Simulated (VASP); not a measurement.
# H22CO11 in VASP: further runs, part 2 of 2

VASP 6.6.1. Earlier steps stand in the parts before.

### 3 Single point, PBE+D3(BJ)

File INCAR:

```
PREC = Accurate
ENCUT = 520
EDIFF = 1E-6
ISMEAR = -1
SIGMA = 0.02
LREAL = Auto
LASPH = True
NELM = 120
ALGO = Normal
ISIF = 2
LWAVE = False
LCHARG = False
GGA = PE
IVDW = 12
NBANDS = 69
GGA_COMPAT = False
```

File KPOINTS:

```
Automatic mesh
0
Gamma
  1 1 1
```

File POSCAR:

```
H22CO11
1.0
    7.1203670000      0.0000000000      0.0000000000
    0.0000000000      7.1203670000      0.0000000000
    0.0000000000      0.0000000000      7.1203670000
O H C
11 22 1
Direct
    0.3895585719      0.2201431471      0.4798909944
    0.1494585883      0.5073474443      0.2941983187
    0.5027971171      1.0309300068      0.9744020217
    0.8603629560      0.7007925294      0.9799214001
    0.6672268438      0.4895815061      0.2111408022
    0.3648547891      0.3846992718      0.8489309610
    0.2341311901      0.8855021097      0.3395330606
    0.7675025740      0.9163151281      0.6951888856
    0.7480232409      0.9127619405      0.2443272938
    0.2910805019      0.7428830564      0.7702692853
   -0.0147745193      0.2097504244      0.6118645289
    0.3233541192      0.2144271496      0.6011628333
    0.3357692096      0.1112021333      0.4069312719
    0.0754595936      0.4219445430      0.2233171408
    0.2518128630      0.4300901906      0.3428474965
    0.5127825574      1.1305175702      0.8747442372
    0.6190973021      0.9661018877      0.9682225649
    0.8316706147      0.7762521230      0.8667249876
    1.0026449479      0.7005116450      0.9816769276
    0.5809110682      0.4103159289      0.2731039004
    0.7099212723      0.5665297870      0.3034815481
    0.4565354567      0.4903679824      0.8356029963
    0.3273286335      0.3702337253      0.9852301152
    0.3630430847      0.8570906528      0.3786462130
    0.1645139920      0.7645673320      0.3393504857
    0.8773985948      1.0019989138      0.7191342806
    0.7612669403      0.9229439999      0.5622884326
    0.6341807943      0.9738964298      0.2261119406
    0.7714770882      0.8112081863      0.1522533881
    0.2768396629      0.8188622862      0.8822157622
    0.2793957109      0.8270219779      0.6653730068
    0.0256166571      0.4830930765      0.7085308945
   -0.2112250675      0.3912579225      0.7137413001
   -0.0668645310      0.3515970455      0.6842343941
```

Potentials or basis: VASP PAW PBE potentials, release 64 (O, H, C).

Run with:

```bash
$ cat potpaw_PBE.64/O/POTCAR potpaw_PBE.64/H/POTCAR potpaw_PBE.64/C/POTCAR > POTCAR
$ mpirun -np 1 vasp_gam > vasp.out
```

Run time: 83 s. Hardware: 1 thread of Intel Xeon 8259CL, shared host; peak memory 0.39 GiB.

Results (log left out):

- Free energy: -166.8963 eV
- Pressure: 1.6 GPa
- Largest force: 4.068 eV/Å
- Band gap on the k mesh: 3.49 eV
- Dispersion energy per atom: -0.034 eV

Forces on the atoms (eV/Å):
```
O   -0.329 -0.790 -0.696
O    0.604  0.745  0.215
O   -1.245  1.588 -0.549
O    2.193 -0.324 -0.239
O   -0.694 -1.842 -3.171
O    0.328 -0.316  1.165
O    0.246 -0.040  0.440
O    1.217  0.637  1.751
O    2.155 -0.752  1.932
O   -0.335 -0.647  0.167
O    0.963 -1.881 -0.303
H    0.156  0.345 -0.313
H    0.051  1.055  0.658
H   -1.014 -0.645 -0.513
H    0.149 -0.290  0.502
H   -0.236 -0.697  0.966
H    0.928 -0.577 -0.406
H   -0.191 -0.199 -0.435
H   -1.603 -0.055  0.041
H   -0.993 -1.227  0.785
H    1.431  2.618  2.747
H   -1.154 -0.673  0.568
H    0.856  0.580 -1.640
H   -0.335 -0.529 -0.398
H    0.478  0.233 -0.099
H   -1.022 -0.446 -0.521
H   -0.201 -0.184 -1.835
H   -2.021  1.000 -0.666
H   -0.040  0.115 -0.332
H    0.500  0.481  0.100
H   -0.161  0.526 -0.374
H   -0.038 -1.228 -0.105
H   -1.116 -0.619  0.348
C    0.473  4.035  0.209
```

Stress tensor (GPa, compression positive):
```
 1.09 -0.98  0.30
-0.98  2.55  0.85
 0.30  0.85  1.30
```

Levels at points of the mesh, in eV from the valence-band top:
```
           k point  band 42  band 43  band 44  band 45  band 46  band 47  band 48  band 49  band 50  band 51
(0.00, 0.00, 0.00)    -0.82    -0.77    -0.39    -0.21     0.00     3.49     4.04     6.53     6.71     7.00
```

Caveat: the k points lie up to 0.88 Å⁻¹ apart.

### 4 Single point, PBE+D3(BJ)

File INCAR:

```
ALGO     = Normal         # electronic algorithm
EDIFF    = 1E-6           # SCF threshold, eV
ENCUT    = 520            # plane-wave cutoff, eV
GGA      = PE             # functional
GGA_COMPAT= False        
ISIF     = 2              # what is computed and relaxed
ISMEAR   = -1             # smearing method
IVDW     = 12             # dispersion correction
LASPH    = True           # aspherical terms in the spheres
LCHARG   = False          # write CHGCAR
LREAL    = Auto         
LWAVE    = False          # write WAVECAR
NBANDS   = 69             # bands
NELM     = 120            # most SCF steps
PREC     = Accurate       # precision mode
SIGMA    = 0.02           # smearing width, eV
```

File KPOINTS:

```
k-points
0
Gamma
  1 1 1
```

File POSCAR:

```
H22CO11
1.0
    7.1203670000      0.0000000000      0.0000000000
    0.0000000000      7.1203670000      0.0000000000
    0.0000000000      0.0000000000      7.1203670000
O H C
11 22 1
Direct
    0.4106529902      0.2230783891      0.4678691421
    0.1192775597      0.4429968287      0.3090290149
    0.4813515933      1.0790595485      0.9461731397
    0.8699832467      0.7287124386      0.9441648162
    0.6064013273      0.5113079143      0.2526836047
    0.3840672819      0.3823257987      0.7978802216
    0.2628375756      0.9313845761      0.3082846713
    0.7349340280      0.9193627239      0.6510619467
    0.7149912357      0.9380134479      0.2699860836
    0.2877941544      0.7779936062      0.7882880194
    0.0023172963      0.2744240571      0.6942198345
    0.3156017099      0.2456895831      0.5614738678
    0.4026899175      0.1052473840      0.4117203509
    0.0246335617      0.4061026630      0.2193707150
    0.1936136157      0.3350248660      0.3374404718
    0.4469151660      1.0946626768      1.0822616306
    0.4278290712      1.2022835340      0.8810220035
    0.7874734547      0.8054641004      0.8543379857
    0.9930246573      0.7553121911      0.8985211015
    0.4794275351      0.4874467847      0.2979059928
    0.6313719504      0.5980590607      0.3617510165
    0.2528942679      0.3633520576      0.8147754182
    0.3815533666      0.4753266229      0.8984649246
    0.3234664730      0.8373585238      0.2231907428
    0.1268895269      0.9207671459      0.2542565573
    0.8305892098      0.9966059334      0.6921553341
    0.7335436502      0.9416368566      0.5093557678
    0.6585334717      1.0507323569      0.2023491205
    0.7565199940      0.8597730988      0.1666065808
    0.3956537634      0.8773002852      0.8054921888
    0.2793395340      0.7683592714      0.6559352910
   -0.1067220271      0.4772928137      0.5317562985
   -0.2319964687      0.4198940869      0.7544835821
   -0.1147974536      0.3956537634      0.6537865253
```

Run with:

```bash
$ cat potpaw_PBE.64/O/POTCAR potpaw_PBE.64/H/POTCAR potpaw_PBE.64/C/POTCAR > POTCAR
$ mpirun -np 1 vasp_gam > vasp.out
```

Wall time 71 s (1 thread of Intel Xeon 8259CL, shared host); peak memory 0.35 GiB.

Results (log left out):

```
Free energy                : -166.8141 eV
Pressure                   : 0.6 GPa
Largest force              : 3.567 eV/Å
Band gap on the k mesh     : 3.53 eV
Dispersion energy per atom : -0.034 eV
```

Forces in eV/Å, atoms in the order of the input:
```
O    0.952  2.982  0.334
O   -0.408  1.322 -0.375
O   -0.466  0.667  1.194
O   -1.860  0.691 -0.004
O   -0.210  1.454  1.618
O    0.136  0.853  0.816
O   -2.213 -1.675 -2.240
O   -1.935 -1.300 -2.262
O   -0.910  2.011 -0.442
O    1.626  1.523  1.455
O    0.123  0.234 -0.254
H   -0.195 -0.562  0.166
H   -0.874 -2.260 -0.537
H   -0.266 -0.094 -0.232
H    0.771 -1.025  0.243
H   -0.200 -0.223 -1.503
H    1.172 -1.157  0.749
H    0.694 -1.185  0.634
H    1.385  0.244 -0.363
H   -0.434 -0.975 -0.431
H    0.633 -0.491 -1.241
H   -2.123 -0.790 -0.927
H    1.303  0.915  0.077
H   -0.118  0.582  0.777
H    2.187  0.433  1.203
H    2.116  2.097  0.911
H   -0.122 -0.512  1.049
H    0.999 -1.346  0.827
H    0.410 -0.675 -0.603
H   -1.740 -1.198  0.300
H   -0.208 -0.256 -1.477
H    0.336  1.087 -1.743
H   -0.048  0.011 -0.320
C   -0.510 -1.380  2.605
```

Stress tensor (GPa, compression positive):
```
 0.24  1.28  0.05
 1.28  1.63  0.23
 0.05  0.23 -0.07
```

Levels at points of the mesh, in eV from the valence-band top:
```csv
k point,band 42,band 43,band 44,band 45,band 46,band 47,band 48,band 49,band 50,band 51
"(0.00, 0.00, 0.00)",-0.71,-0.51,-0.44,-0.29,0.00,3.53,4.02,6.64,6.73,6.91
```

Caveat: the k points lie up to 0.88 Å⁻¹ apart.

### 5 Summary

```csv
cell,gap on the mesh (eV),pressure (GPa),largest force (eV/Å)
"as given, atomic positions A",3.13,-1.4,5.12
"as given, atomic positions B",3.49,1.6,4.07
"as given, atomic positions C",3.53,0.6,3.57
```

Alike in all rows: task single point; level PBE+D3(BJ); potentials or basis VASP PAW PBE potentials, release 64 (O, H, C); no spin polarisation; k mesh 1 × 1 × 1; cutoff (eV) 520; smearing fermi-dirac 0.02 eV.

Caveats: all runs use coarse meshes.

Total energies depend on the potentials used, so only differences within one code and one set of settings carry meaning.
